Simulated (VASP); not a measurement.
Wanted: the native input for a VASP 6.6.1 run.

* Task: single point
* Functional: PBE
* Potentials or basis: VASP PAW PBE potentials, release 64 (Ga_d, Sb, N)
* Cutoff: 600 eV
* k mesh: 3 × 3 × 2
* Occupations: gaussian, width 0.15 eV
* Spin: no spin polarisation
* Dipole correction: no
* Further INCAR settings: ALGO = Normal; EDIFF = 1e-06; NBANDS = 32

The structure of Ga2SbN3 lies in POSCAR:

```
Ga2SbN3
1.0
    4.5262336097      0.0000000032      0.0000000000
   -2.2631168076      3.9198332879      0.0000000000
    0.0000000000      0.0000000000      8.1926394680
Ga Sb N
2 1 3
Direct
    0.0000000000      0.0000000000      0.8320814309
    0.0000000000      0.0000000000      0.1679185691
    0.0000000000      0.0000000000      0.5000000000
    0.5000000000      0.0000000000      0.5000000000
    0.0000000000      0.5000000000      0.5000000000
    0.5000000000      0.5000000000      0.5000000000
```

The cell was generated, and may not be a known phase.

One way to write it, as run:

INCAR

```
SYSTEM = Ga2SbN3
  PREC = Accurate
  ENCUT = 600
  EDIFF = 1E-6
  ISMEAR = 0
  SIGMA = 0.15
  LREAL = .False.
  LASPH = .True.
  NELM = 120
  ALGO = Normal
  ISIF = 2
  LWAVE = .False.
  LCHARG = .False.
  GGA = PE
  NBANDS = 32
  GGA_COMPAT = .False.
```

KPOINTS

```
Automatic mesh
0
Gamma
  3 3 2
  0 0 0
```

Potentials or basis: VASP PAW PBE potentials, release 64 (Ga_d, Sb, N).

Command:

```sh
$ cat potpaw_PBE.64/Ga_d/POTCAR potpaw_PBE.64/Sb/POTCAR potpaw_PBE.64/N/POTCAR > POTCAR
$ mpirun -np 1 vasp_std > vasp.out
```

Results of the run:

```
Pressure               : 0.0 GPa
Largest force          : 0.055 eV/Å
Band gap on the k mesh : zero (bands 23 and 24 overlap by 1.30 eV)
```

Caveat: the k points lie up to 0.53 Å⁻¹ apart, too coarse for converged energies and pressures of a metal; spin-orbit coupling is left out, which moves the levels of the heavy elements.

It took 50 s on 1 thread of Intel Xeon 8481C, with other jobs on the host, peak memory 0.3 GiB.
